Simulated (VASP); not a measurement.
Runs of VASP 6.6.1 on In3Sb. It takes space group Pm-3m (No. 221, cubic). The conventional cell has a = 4.837 Å, b = 4.837 Å, c = 4.837 Å, α = 90.00°, β = 90.00°, γ = 90.00°. Within 4.5 Å of In (site symmetry 4/mmm) lie 8 In at 3.42 Å and 4 Sb at 3.42 Å. Within 4.5 Å of Sb (site symmetry m-3m) lie 12 In at 3.42 Å. 

```tsv
k mesh	smearing	further INCAR settings	gap on the mesh (eV)	pressure (GPa)
10 × 10 × 10	gaussian 0.05 eV	ALGO = Fast; EDIFF = 1e-06; NBANDS = 30	none	-2.7
10 × 10 × 10	fermi-dirac 0.02 eV	ALGO = Fast; EDIFF = 1e-06; NBANDS = 30	none	-2.7
10 × 10 × 10	methfessel-paxton 0.01 eV	ALGO = Fast; EDIFF = 1e-07; NBANDS = 30	none	-2.7
10 × 10 × 10	fermi-dirac 0.1 eV	ALGO = Fast; EDIFF = 1e-06; NBANDS = 30	none	-2.7
10 × 10 × 10	gaussian 0.2 eV	ALGO = Fast; EDIFF = 1e-06; NBANDS = 30	none	-2.7
10 × 10 × 10	fermi-dirac 0.01 eV	ALGO = Fast; EDIFF = 1e-06; NBANDS = 30	none	-2.7
14 × 14 × 14	gaussian 0.1 eV	ALGO = Fast; EDIFF = 1e-06; NBANDS = 30	none	-2.8
10 × 10 × 10	gaussian 0.5 eV	ALGO = Fast; EDIFF = 1e-07; NBANDS = 30	none	-2.7
10 × 10 × 10	fermi-dirac 0.5 eV	ALGO = Fast; EDIFF = 1e-06; NBANDS = 30	none	(a)
```

Alike in all rows: task single point; level PBEsol; potentials or basis VASP PAW PBE potentials, release 64 (In_d, Sb); no spin polarisation; cell as given; cutoff (eV) 520.

Problem. Fill in the values left out.

Solution. (a) -2.1.

Caveats: the PAW data sets were made with another functional, which shifts forces and pressure a little; spin-orbit coupling is left out, which moves the levels of the heavy elements; so wide a smearing shifts energies and pressures (at least some runs).

A k mesh can miss the band edges, and the runs leave out spin-orbit coupling on In, Sb.

A gap of «none» marks levels without a gap at the run's occupations.

Cost: 9 timed runs behind this (PBEsol single point; inputs of 4 atoms) needed 58 s to 2.9 min of wall time each (median 65 s), on one MPI rank of AMD EPYC 9R45 (Zen 5) or Intel Xeon 6975P-C (Granite Rapids). Launch command: `mpirun -np 1 vasp_std > vasp.out`. The hosts were shared with other jobs.
